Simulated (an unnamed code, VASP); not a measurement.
# Two plane-wave programs on Hg

The input INCAR:

```
PREC = Accurate
ENCUT = 520
EDIFF = 1E-7
ISMEAR = 0
SIGMA = 0.15
LREAL = False
LASPH = True
NELM = 100
ALGO = Normal
ISIF = 2
LWAVE = False
LCHARG = True
GGA = PE
IVDW = 12
LELF = True
LVHAR = True
NBANDS = 32
```

File KPOINTS:

```
regular mesh
0
Gamma
  18 18 6
```

POSCAR

```
Hg
1.0
    3.0580184437      0.0000000000      0.0000000000
   -1.5290092219      2.6483216574      0.0000000000
    0.0000000000      0.0000000000     12.6120950055
Hg
4
Direct
    0.0000000000      0.0000000000      0.0000000000
    0.3333333333      0.6666666667      0.2500000000
    0.0000000000      0.0000000000      0.5000000000
    0.6666666667      0.3333333333      0.7500000000
```

Input for the unnamed code:

```yaml
crystal:
  lattice:
    - [3.0580184437, 0.0, 0.0]
    - [-1.5290092219, 2.6483216574, 0.0]
    - [0.0, 0.0, 12.6120950055]
  atoms:
    - { symbol: Hg, position: [0.0, 0.0, 0.0] }
    - { symbol: Hg, position: [0.3333333333, 0.6666666667, 0.25] }
    - { symbol: Hg, position: [0.0, 0.0, 0.5] }
    - { symbol: Hg, position: [0.6666666667, 0.3333333333, 0.75] }
basis:
  ecutwfc: 420
kpoints:
  mp_grid: { grid: [18, 18, 6] }
hamiltonian:
  xc: pbe
  dispersion: d3bj
scf:
  occupations: { method: gaussian, width: 0.15 }
output:
  forces: true
  stress: true
  eigenvalues: true
```

Alike in both runs: task single point; functional PBE; dispersion D3(BJ); k mesh 18 × 18 × 6; occupations gaussian, width 0.15 eV; no spin polarisation.

|  | VASP | unnamed code |
| --- | --- | --- |
| version | VASP 6.6.1 | unnamed code |
| potentials or method | VASP PAW PBE potentials, release 64 (Hg) | scalar-relativistic, plane waves, PAW |
| plane-wave cutoff (eV) | 520 | 420 |
| valence electrons in the cell | 48 | 80 |

The unnamed code gave:

- gap on the k mesh at the Fermi level (eV): none
- pressure (GPa): 0.1
- traceless stress, the component that is largest in VASP (GPa): -2.75

Problem. Estimate VASP's values.

Solution. gap on the k mesh at the Fermi level (eV): none; pressure (GPa): 0.4; traceless stress, the component that is largest in VASP (GPa): -2.99.

A gap of «none» marks a metal or a gap that the smearing closes. VASP's potentials hold 48 valence electrons a cell and the unnamed code's 80, so a difference there can come from the potentials and not from the codes.

Spin-orbit coupling is off throughout.
